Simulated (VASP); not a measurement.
Here is a VASP 6.6.1 calculation.

INCAR

```
PREC = Accurate
ENCUT = 500
EDIFF = 1E-7
ISMEAR = -1
SIGMA = 0.05
LREAL = F
LASPH = T
NELM = 120
ALGO = Normal
ISIF = 3
LWAVE = F
LCHARG = F
GGA = PS
IBRION = 2
NSW = 50
EDIFFG = -0.03
GGA_COMPAT = F
NELMIN = 4
```

File KPOINTS:

```
regular mesh
0
Gamma
  18 18 18
```

File POSCAR:

```
Pt
1.0
    0.0000000000      1.9609000000      1.9609000000
    1.9609000000      0.0000000000      1.9609000000
    1.9609000000      1.9609000000      0.0000000000
Pt
1
Direct
    0.0000000000      0.0000000000      0.0000000000
```

Potentials or basis: VASP PAW PBE potentials, release 64 (Pt).

Command:

```sh
$ cat potpaw_PBE.64/Pt/POTCAR > POTCAR
$ mpirun -np 1 vasp_std > vasp.out
```

Predict the space group after relaxing (to 0.1 Å).

Fm-3m (No. 225).

What does it give for the relaxed volume?

15.02 Å³/atom.

Estimate the relaxed cell.

a = 2.769 Å, b = 2.769 Å, c = 2.769 Å, α = 60.00°, β = 60.00°, γ = 60.00°.

Final structure:
```cif
data_structure
_symmetry_space_group_name_H-M 'P 1'
_symmetry_Int_Tables_number 1
_cell_length_a 2.7693
_cell_length_b 2.7693
_cell_length_c 2.7693
_cell_angle_alpha 60.000
_cell_angle_beta 60.000
_cell_angle_gamma 60.000
_cell_volume 15.02
loop_
_atom_site_label
_atom_site_type_symbol
_atom_site_fract_x
_atom_site_fract_y
_atom_site_fract_z
_atom_site_occupancy
Pt1 Pt 0.00000 0.00000 0.00000 1
```

Caveat: the PAW data sets were made with another functional, which shifts forces and pressure a little.

Run time: the PBEsol cell relaxation behind this took 67 s on one MPI rank of Intel Xeon 8481C. The host was shared, so the time is rough.
